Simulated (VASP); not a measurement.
Input of a VASP 6.6.1 run:

Contents of INCAR:

```
SYSTEM = La2SnO
PREC = Accurate
ENCUT = 600
EDIFF = 1E-7
ISMEAR = 0
SIGMA = 0.15
LREAL = .False.
LASPH = .True.
NELM = 200
ALGO = Normal
ISIF = 3
LWAVE = .False.
LCHARG = .False.
GGA = PE
IBRION = 2
NSW = 36
EDIFFG = -0.08
GGA_COMPAT = .False.
NELMIN = 4
LMAXMIX = 6
```

File KPOINTS:

```
Automatic mesh
0
Gamma
  3 3 4
  0 0 0
```

POSCAR

```
La2SnO
1.0
    5.9177444000      0.0000000000      0.0000000000
   -2.9588722000      5.1249169900      0.0000000000
    0.0000000000      0.0000000000      3.1853742000
La Sn O
2 1 1
Direct
    0.6666666700      0.3333333300      0.5000000000
    0.3333333300      0.6666666700      0.5000000000
    0.0000000000      0.0000000000      0.0000000000
    0.0000000000      0.0000000000      0.5000000000
```

Potentials or basis: VASP PAW PBE potentials, release 64 (La, Sn_d, O).

Launch:

```console
$ cat potpaw_PBE.64/La/POTCAR potpaw_PBE.64/Sn_d/POTCAR potpaw_PBE.64/O/POTCAR > POTCAR
$ mpirun -np 1 vasp_std > vasp.out
```

Question: Estimate the relaxed volume.

Answer: 25.71 Å³/atom.

Question: Predict the space group after relaxing (to 0.1 Å).

Answer: P6/mmm (No. 191).

Stress tensor (GPa, compression positive):
```
-0.22  0.00  0.00
 0.00 -0.22  0.00
 0.00  0.00 -0.47
```

Caveat: the k points lie up to 0.46 Å⁻¹ apart in the final cell, too coarse for converged energies and pressures of a metal; a cell axis changed by over 15 % at a fixed basis, so the end point is rough.

Timing: the PBE cell relaxation behind this (4 atoms in its input) took 14 min (wall time) on one MPI rank of Intel Xeon (Emerald Rapids). The host was shared with other jobs.
